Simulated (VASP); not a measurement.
Here is a VASP 6.6.1 calculation.

Contents of INCAR:

```
PREC = Accurate
ENCUT = 500
EDIFF = 1E-7
ISMEAR = -1
SIGMA = 0.08
LREAL = False
LASPH = True
NELM = 120
ALGO = Normal
ISIF = 3
LWAVE = False
LCHARG = False
GGA = CA
IBRION = 2
NSW = 60
EDIFFG = -0.005
GGA_COMPAT = False
NELMIN = 4
```

Contents of KPOINTS:

```
regular mesh
0
Gamma
  20 20 20
```

File POSCAR:

```
Rh
1.0
    0.0000000000      1.9014762304      1.9014762304
    1.9014762304      0.0000000000      1.9014762304
    1.9014762304      1.9014762304      0.0000000000
Rh
1
Direct
    0.0000000000      0.0000000000      0.0000000000
```

Potentials or basis: VASP PAW LDA potentials, release 64 (Rh_pv).

Run with:

```bash
$ cat potpaw_LDA.64/Rh_pv/POTCAR > POTCAR
$ mpirun -np 1 vasp_std > vasp.out
```

Problem. Estimate the relaxed volume.

Solution. 13.27 Å³/atom.

Problem. Predict the space group after relaxing (to 0.1 Å).

Solution. Fm-3m (No. 225).

Problem. Predict the band gap on the k mesh.

Solution. Zero (an odd number of electrons rules out a gap without spin polarisation).

Step by step:
| step | energy change (eV) | largest force (eV/Å) | pressure (GPa) | volume (Å³) |
| --- | --- | --- | --- | --- |
| 1 | 0.0000 | 0.0000 | -10.18 | 13.75 |
| 2 | 0.1100 | 0.0000 | 37.31 | 12.08 |
| 3 | -0.0157 | 0.0000 | -0.40 | 13.29 |
| 4 | -0.0158 | 0.0000 | -0.06 | 13.27 |
| 5 | -0.0158 | 0.0000 | 0.16 | 13.26 |
| 6 | -0.0157 | 0.0000 | -0.35 | 13.29 |
| 7 | -0.0158 | 0.0000 | -0.01 | 13.27 |

The LDA cell relaxation behind this needed 2.1 min on one MPI rank of Intel Xeon (Emerald Rapids). The host was shared with other jobs, which can slow a run.
